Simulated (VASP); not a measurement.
# KTaO3 (Pm-3m) in VASP: further runs

Aim: see how the results for KTaO3 move with the level of theory and the settings. Levels: PBEsol, r2SCAN. Tasks: single point.

Everything below comes from runs of VASP 6.6.1. Logs are shortened: lines on timing, memory, paths and dates and some standing lists are left out, and cuts for length are marked.

### Step 1. The cell of the first run

Symmetry: Pm-3m, No. 221, cubic system. Conventional cell: a = 3.990 Å, b = 3.990 Å, c = 3.990 Å, α = 90.00°, β = 90.00°, γ = 90.00°. K (site symmetry m-3m) has 12 O at 2.82 Å and 8 Ta at 3.46 Å within 3.7 Å. Within 2.6 Å of Ta (site symmetry m-3m) lie 6 O at 2.00 Å. O (site symmetry 4/mmm) has 2 Ta at 2.00 Å within 2.6 Å.

### Step 2. Single point, PBEsol

INCAR reads:

```
PREC     = Accurate       # precision mode
ENCUT    = 600            # plane-wave cutoff, eV
EDIFF    = 1E-6           # SCF threshold, eV
ISMEAR   = 0              # smearing method
SIGMA    = 0.5            # smearing width, eV
LREAL    = F              # projectors in reciprocal space
LASPH    = T              # aspherical terms in the spheres
NELM     = 120            # most SCF steps
ALGO     = Normal         # electronic algorithm
ISIF     = 2              # what is computed and relaxed
LWAVE    = F              # write WAVECAR
LCHARG   = F              # write CHGCAR
GGA      = PS             # functional
NBANDS   = 27             # bands
GGA_COMPAT= F
```

KPOINTS reads:

```
Automatic mesh
0
Gamma
  4 4 4
```

POSCAR reads:

```
KTaO3
1.0
    3.9901309586      0.0000000000      0.0000000000
    0.0000000000      3.9901309586      0.0000000000
    0.0000000000      0.0000000000      3.9901309586
K Ta O
1 1 3
Direct
    0.5000000000      0.5000000000      0.5000000000
    0.0000000000      0.0000000000      0.0000000000
    0.5000000000      0.0000000000      0.0000000000
    0.0000000000      0.5000000000      0.0000000000
    0.0000000000      0.0000000000      0.5000000000
```

Potentials or basis: VASP PAW PBE potentials, release 64 (K_sv, Ta_pv, O).

Command:

```
$ cat potpaw_PBE.64/K_sv/POTCAR potpaw_PBE.64/Ta_pv/POTCAR potpaw_PBE.64/O/POTCAR > POTCAR
$ mpirun -np 1 vasp_std > vasp.out
```

OUTCAR:

```text
PREC = Accurate
   ENCUT = 600
   EDIFF = 1E-6
   ISMEAR = 0
   LREAL = F
   LASPH = T
   NELM = 120
   ISIF = 2
   GGA = PS

 ion  position               nearest neighbor table
   1  0.500  0.500  0.500-   3 2.82   4 2.82   5 2.82   3 2.82   4 2.82   3 2.82   5 2.82   3 2.82
                             4 2.82   5 2.82   4 2.82   5 2.82   2 3.46   2 3.46   2 3.46   2 3.46
   2  0.000  0.000  0.000-   3 2.00   4 2.00   5 2.00   5 2.00   4 2.00   3 2.00   1 3.46   1 3.46
                             1 3.46   1 3.46   1 3.46   1 3.46   1 3.46   1 3.46
   3  0.500  0.000  0.000-   2 2.00   2 2.00   1 2.82   1 2.82   1 2.82   1 2.82
   4  0.000  0.500  0.000-   2 2.00   2 2.00   1 2.82   1 2.82   1 2.82   1 2.82
   5  0.000  0.000  0.500-   2 2.00   2 2.00   1 2.82   1 2.82   1 2.82   1 2.82

  LATTYP: Found a simple cubic cell.
 ALAT       =     3.9901309586

  Lattice vectors:

 A1 = (   3.9901309586,   0.0000000000,   0.0000000000)
 A2 = (   0.0000000000,   3.9901309586,   0.0000000000)
 A3 = (   0.0000000000,   0.0000000000,   3.9901309586)

Analysis of symmetry for initial positions (statically):
=====================================================================
 Subroutine PRICEL returns:
 Original cell was already a primitive cell.

 Routine SETGRP: Setting up the symmetry group for a
 simple cubic supercell.

 Subroutine GETGRP returns: Found 48 space group operations
 (whereof 48 operations were pure point group operations)
 out of a pool of 48 trial point group operations.

The static configuration has the point symmetry O_h .

Analysis of symmetry for dynamics (positions and initial velocities):
=====================================================================
 Subroutine PRICEL returns:
 Original cell was already a primitive cell.

 Routine SETGRP: Setting up the symmetry group for a
 simple cubic supercell.

 Subroutine GETGRP returns: Found 48 space group operations
 (whereof 48 operations were pure point group operations)
 out of a pool of 48 trial point group operations.

The dynamic configuration has the point symmetry O_h .

 Subroutine INISYM returns: Found 48 space group operations
 (whereof 48 operations are pure point group operations),
 and found     1 'primitive' translations

----------------------------------------------------------------------------------------

                                     Primitive cell

  volume of cell :      63.5275

  direct lattice vectors                    reciprocal lattice vectors
     3.990130959  0.000000000  0.000000000     0.250618341  0.000000000  0.000000000
     0.000000000  3.990130959  0.000000000     0.000000000  0.250618341  0.000000000
     0.000000000  0.000000000  3.990130959     0.000000000  0.000000000  0.250618341

  length of vectors
     3.990130959  3.990130959  3.990130959     0.250618341  0.250618341  0.250618341

  position of ions in fractional coordinates (direct lattice)
     0.500000000  0.500000000  0.500000000
     0.000000000  0.000000000  0.000000000
     0.500000000  0.000000000  0.000000000
     0.000000000  0.500000000  0.000000000
     0.000000000  0.000000000  0.500000000

  ion indices of the primitive-cell ions
   primitive index   ion index
                 1           1
                 2           2
                 3           3
                 4           4
                 5           5

----------------------------------------------------------------------------------------

 KPOINTS: Automatic mesh

Automatic generation of k-mesh.
 Grid dimensions read from file:
 generate k-points for:    4    4    4

 Generating k-lattice:

  Cartesian coordinates                     Fractional coordinates (reciprocal lattice)
     0.062654585  0.000000000  0.000000000     0.250000000  0.000000000  0.000000000
     0.000000000  0.062654585  0.000000000     0.000000000  0.250000000  0.000000000
     0.000000000  0.000000000  0.062654585     0.000000000  0.000000000  0.250000000

  Length of vectors
     0.062654585  0.062654585  0.062654585

  Shift w.r.t. Gamma in fractional coordinates (k-lattice)
     0.000000000  0.000000000  0.000000000

 Subroutine IBZKPT returns following result:
 ===========================================

 Found     10 irreducible k-points:

 Following reciprocal coordinates:
            Coordinates               Weight
  0.000000  0.000000  0.000000      1.000000
  0.250000  0.000000  0.000000      6.000000
  0.500000  0.000000  0.000000      3.000000
  0.250000  0.250000  0.000000     12.000000
  0.500000  0.250000  0.000000     12.000000
  0.500000  0.500000  0.000000      3.000000
  0.250000  0.250000  0.250000      8.000000
  0.500000  0.250000  0.250000     12.000000
  0.500000  0.500000  0.250000      6.000000
  0.500000  0.500000  0.500000      1.000000
   k-points           NKPTS =     10   k-points in BZ     NKDIM =     10   number of bands    NBANDS=     27
   number of dos      NEDOS =    301   number of ions     NIONS =      5
   total plane-waves  NPLWV =  32768
   dimension x,y,z NGX =    32 NGY =   32 NGZ =   32
   dimension x,y,z NGXF=    64 NGYF=   64 NGZF=   64
   ions per type =               1   1   3
   NGX,Y,Z   is equivalent  to a cutoff of  13.33, 13.33, 13.33 a.u.
   NGXF,Y,Z  is equivalent  to a cutoff of  26.67, 26.67, 26.67 a.u.
 SYSTEM =  unknown system
   PREC   = accura    normal or accurate (medium, high low for compatibility)
   ISTART =      0    job   : 0-new  1-cont  2-samecut
   ICHARG =      2    charge: 1-file 2-atom 10-const
   ISPIN  =      1    spin polarized calculation?
   LNONCOLLINEAR =      F non collinear calculations
   LSORBIT =      F    spin-orbit coupling
   LASPH  =      T    aspherical Exc in radial PAW
   ENCUT  =  600.0 eV  44.10 Ry    6.64 a.u.   7.97  7.97  7.97*2*pi/ulx,y,z
   NELM   =    120;   NELMIN=  2; NELMDL= -5     # of ELM steps
   EDIFF  = 0.1E-05   stopping-criterion for ELM
   LREAL  =      F    real-space projection
   EDIFFG = 0.1E-04   stopping-criterion for IOM
   NSW    =      0    number of steps for IOM
   IBRION =     -1    ionic relax: 0-MD 1-quasi-New 2-CG
   NFREE  =      0    steps in history (QN), initial steepest desc. (CG)
   ISIF   =      2    stress and relaxation
   ISYM   =      2    0-nonsym 1-usesym 2-fastsym
   POTIM  = 0.5000    time-step for ionic-motion
   TEBEG  =    0.0;   TEEND  =   0.0 temperature during run
   PSTRESS=    0.0 pullay stress
   NELECT =      38.0000    total number of electrons
   NUPDOWN=      -1.0000    fix difference up-down
   EMIN   =  10.00;   EMAX   =-10.00  energy-range for DOS
   EFERMI =   0.00;   METHOD = LEGACY
   ISMEAR =     0;   SIGMA  =   0.50  broadening in eV -4-tet -1-fermi 0-gaus
   EFERMI_NEDOS =   21; number of points for ismear=-14 and -15
   IALGO  =     38    algorithm
   IMIX   =      4    mixing-type and parameters
     AMIX     =   0.40;   BMIX     =  1.00
     AMIX_MAG =   1.60;   BMIX_MAG =  1.00
  volume/ion in A,a.u.               =      12.71        85.74
  Fermi-wavevector in a.u.,A,eV,Ry     =   1.379375  2.606640 25.887454  1.902674
  Thomas-Fermi vector in A             =   2.504350
   LORBIT       =      0    0 simple, 1 ext, 2 COOP (PROOUT), +10 PAW based schemes
   GGA     = PS    functional components
   LHFCALC =     F    Hartree Fock is set to
   AEXX    =    0.0000 exact exchange contribution
   IVDW    =     0    specifies the selected vdW correction
   LEPSILON=     F    determine dielectric tensor
   LRPA    =     F    only Hartree local field effects (RPA)
 non-spin polarized calculation
 Gauss-broadening in eV      SIGMA  =   0.50
  energy-cutoff  :      600.00
  volume of cell :       63.53
 maximum number of plane-waves:      2176
 NGX is ok and might be reduce to    32

 number of electron      37.9999991 magnetization

 Free energy of the ion-electron system (eV)
  ---------------------------------------------------
  ext. energy  EPLUGINS =         0.00000000
  ---------------------------------------------------
  free energy    TOTEN  =       -42.90211371 eV

  energy without entropy =      -42.90107439  energy(sigma->0) =      -42.90159405

 E-fermi :   2.7153     XC(G=0): -11.1319

 val. band max:        1.6583810768   @ k =   0.5000   0.5000   0.5000
 cond. band min:       3.7238108728   @ k =   0.0000   0.0000   0.0000
 fundamental gap:      2.0654297959
 Fermi energy:         2.7152764558

 k-point     1 :       0.0000    0.0000    0.0000
  band No.  band energies     occupation
      1     -32.4373      2.00000
      2     -32.4373      2.00000
      3     -32.4373      2.00000
      4     -25.4632      2.00000
      5     -15.8233      2.00000
      6     -15.0960      2.00000
[... 19 lines left out ...]
     26       9.5664      0.00000
     27       9.5664      0.00000

 k-point     2 :       0.2500    0.0000    0.0000
  band No.  band energies     occupation
      1     -32.4828      2.00000
      2     -32.4356      2.00000
      3     -32.4356      2.00000
      4     -25.4485      2.00000
      5     -15.7207      2.00000
      6     -15.0841      2.00000
[... 19 lines left out ...]
     26      10.2762      0.00000
     27      10.7104      0.00000

 k-point     3 :       0.5000    0.0000    0.0000
  band No.  band energies     occupation
      1     -32.5275      2.00000
      2     -32.4338      2.00000
      3     -32.4338      2.00000
      4     -25.4338      2.00000
      5     -15.7168      2.00000
      6     -15.0722      2.00000
[... 19 lines left out ...]
     26      11.0540      0.00000
     27      12.0517      0.00000

 k-point     4 :       0.2500    0.2500    0.0000
  band No.  band energies     occupation
      1     -32.4811      2.00000
      2     -32.4803      2.00000
      3     -32.4338      2.00000
      4     -25.4374      2.00000
      5     -15.5262      2.00000
      6     -14.8094      2.00000
[... 19 lines left out ...]
     26      10.9335      0.00000
     27      11.5623      0.00000

 k-point     5 :       0.5000    0.2500    0.0000
  band No.  band energies     occupation
      1     -32.5252      2.00000
      2     -32.4787      2.00000
      3     -32.4321      2.00000
      4     -25.4264      2.00000
      5     -15.4630      2.00000
      6     -14.7660      2.00000
[... 19 lines left out ...]
     26      11.6842      0.00000
     27      12.5766      0.00000

 k-point     6 :       0.5000    0.5000    0.0000
  band No.  band energies     occupation
      1     -32.5228      2.00000
      2     -32.5228      2.00000
      3     -32.4304      2.00000
      4     -25.4189      2.00000
      5     -15.3372      2.00000
      6     -14.2452      2.00000
[... 19 lines left out ...]
     26      13.4156      0.00000
     27      13.4157      0.00000

 k-point     7 :       0.2500    0.2500    0.2500
  band No.  band energies     occupation
      1     -32.4794      2.00000
      2     -32.4785      2.00000
      3     -32.4785      2.00000
      4     -25.4280      2.00000
      5     -15.1482      2.00000
      6     -14.6722      2.00000
[... 19 lines left out ...]
     26      11.6647      0.00000
     27      11.6647      0.00000

 k-point     8 :       0.5000    0.2500    0.2500
  band No.  band energies     occupation
      1     -32.5230      2.00000
      2     -32.4770      2.00000
      3     -32.4766      2.00000
      4     -25.4186      2.00000
      5     -15.0109      2.00000
      6     -14.6465      2.00000
[... 19 lines left out ...]
     26      11.9775      0.00000
     27      12.1603      0.00000

 k-point     9 :       0.5000    0.5000    0.2500
  band No.  band energies     occupation
      1     -32.5208      2.00000
      2     -32.5208      2.00000
      3     -32.4749      2.00000
      4     -25.4108      2.00000
      5     -14.7939      2.00000
      6     -14.2013      2.00000
[... 19 lines left out ...]
     26      12.3655      0.00000
     27      12.5687      0.00000

 k-point    10 :       0.5000    0.5000    0.5000
  band No.  band energies     occupation
      1     -32.5188      2.00000
      2     -32.5188      2.00000
      3     -32.5188      2.00000
      4     -25.4026      2.00000
      5     -14.1558      2.00000
      6     -14.1558      2.00000
[... 19 lines left out ...]
     26      12.3020      0.00000
     27      13.8452      0.00000

------------------------ aborting loop because EDIFF is reached ----------------------------------------

  FORCE on cell =-STRESS in cart. coord.  units (eV):
  Direction    XX          YY          ZZ          XY          YZ          ZX
  --------------------------------------------------------------------------------------
  -------------------------------------------------------------------------------------
  Total       -0.0438806     -0.0438806     -0.0438806      0.0000000      0.0000000     -0.0000000
  in kB       -1.1066795     -1.1066795     -1.1066795      0.0000000      0.0000000     -0.0000000
  external PRESSURE =      -1.1066795 kB  Pullay stress =       0.0000000 kB

 VOLUME and BASIS-vectors are now :
 -----------------------------------------------------------------------------
  energy-cutoff  :      600.00
  volume of cell :       63.53
      direct lattice vectors                 reciprocal lattice vectors
     3.990130959  0.000000000  0.000000000     0.250618341  0.000000000  0.000000000
     0.000000000  3.990130959  0.000000000     0.000000000  0.250618341  0.000000000
     0.000000000  0.000000000  3.990130959     0.000000000  0.000000000  0.250618341

 POSITION                                       TOTAL-FORCE (eV/Angst)
 -----------------------------------------------------------------------------------
      1.99507      1.99507      1.99507         0.000000      0.000000      0.000000
      0.00000      0.00000      0.00000         0.000000      0.000000      0.000000
      1.99507      0.00000      0.00000         0.000000      0.000000      0.000000
      0.00000      1.99507      0.00000         0.000000      0.000000      0.000000
      0.00000      0.00000      1.99507         0.000000      0.000000      0.000000
 -----------------------------------------------------------------------------------
    total drift:                                0.000000      0.000000     -0.000000

  FREE ENERGIE OF THE ION-ELECTRON SYSTEM (eV)
  ---------------------------------------------------
  free  energy   TOTEN  =       -42.9021137123 eV

  energy  without entropy=      -42.9010743867  energy(sigma->0) =      -42.90159405
```

It took 29 s on 1 thread of Intel Xeon 8259CL, shared host; peak memory 0.18 GiB.

Results:

- Free energy: -42.9021 eV
- Pressure: -0.1 GPa
- Band gap on the k mesh: 2.07 eV (least direct gap 2.69 eV)

Levels at points of the mesh, in eV from the valence-band top:
```
           k point  band 16  band 17  band 18  band 19  band 20  band 21  band 22  band 23
(0.00, 0.00, 0.00)    -1.07    -0.62    -0.62    -0.62     2.07     2.07     2.07     6.43
(0.50, 0.00, 0.00)    -2.18    -1.54    -0.85    -0.85     2.23     4.96     4.96     6.76
(0.50, 0.50, 0.00)    -1.67    -1.45    -1.45    -0.04     5.00     5.00     6.28     7.60
(0.50, 0.50, 0.50)    -3.95     0.00     0.00     0.00     6.42     6.42     6.42     8.79
```

Caveat: so wide a smearing shifts energies and pressures; the PAW data sets were made with another functional, which shifts forces and pressure a little; spin-orbit coupling is left out, which moves the levels of the heavy elements.

(Part 1 of 2 ends here.)
